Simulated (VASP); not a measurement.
Input of a VASP 6.6.1 run:

File INCAR:

```
PREC = Accurate ; ENCUT = 520
EDIFF = 1E-6 ; ISMEAR = 0
SIGMA = 0.05 ; LREAL = False
LASPH = True ; NELM = 100
ALGO = Normal ; ISIF = 2
LWAVE = False ; LCHARG = False
NBANDS = 56
```

Contents of KPOINTS:

```
Automatic mesh
0
Gamma
  6 6 3
```

File POSCAR:

```
HfO2
1.0
   -2.5575000000     -2.5575000000      0.0000000000
    2.5575000000     -2.5575000000      0.0000000000
    0.0000000000      0.0000000000     11.7300000000
Hf O
4 8
Direct
    0.0000000000      0.0000000000      0.8176150895
    0.5000000000      0.5000000000      0.1635230179
    0.0000000000      0.0000000000      0.3815537084
    0.5000000000      0.5000000000      0.5995843990
    0.5000000000      0.0000000000      0.0545076726
    0.0000000000      0.5000000000      0.2725383632
    0.5000000000      0.0000000000      0.4905690537
    0.0000000000      0.5000000000      0.7085997442
    0.5000000000      0.0000000000      0.2725383632
    0.0000000000      0.5000000000      0.4905690537
    0.5000000000      0.0000000000      0.7085997442
    0.0000000000      0.5000000000      0.0545076726
```

Potentials or basis: VASP PAW LDA potentials, release 64 (Hf_pv, O).

Command:

```console
$ cat potpaw_LDA.64/Hf_pv/POTCAR potpaw_LDA.64/O/POTCAR > POTCAR
$ mpirun -np 1 vasp_std > vasp.out
```

Estimate the pressure.

-22.1 GPa.

What does it give for the band gap on the k mesh?

Zero (bands 44 and 45 overlap by 0.09 eV).

Estimate the largest force.

3.050 eV/Å.

Stress tensor (GPa, compression positive):
```
-17.82   0.00   0.00
  0.00 -17.82   0.00
  0.00   0.00 -30.77
```

Caveat: the cell differs from its parent crystal (the distance across one plane changed); the stress differs along the axes, from -31 to -18 GPa; spin-orbit coupling is left out, which moves the levels of the heavy elements; forces of over 1 eV/Å act on the atoms, so gaps and moduli don't describe the material at rest.

The LDA single point behind this (12 atoms in its input) took 3 min of wall time on one MPI rank of Intel Xeon 6975P-C (Granite Rapids). The host was shared with other jobs, which can slow a run.
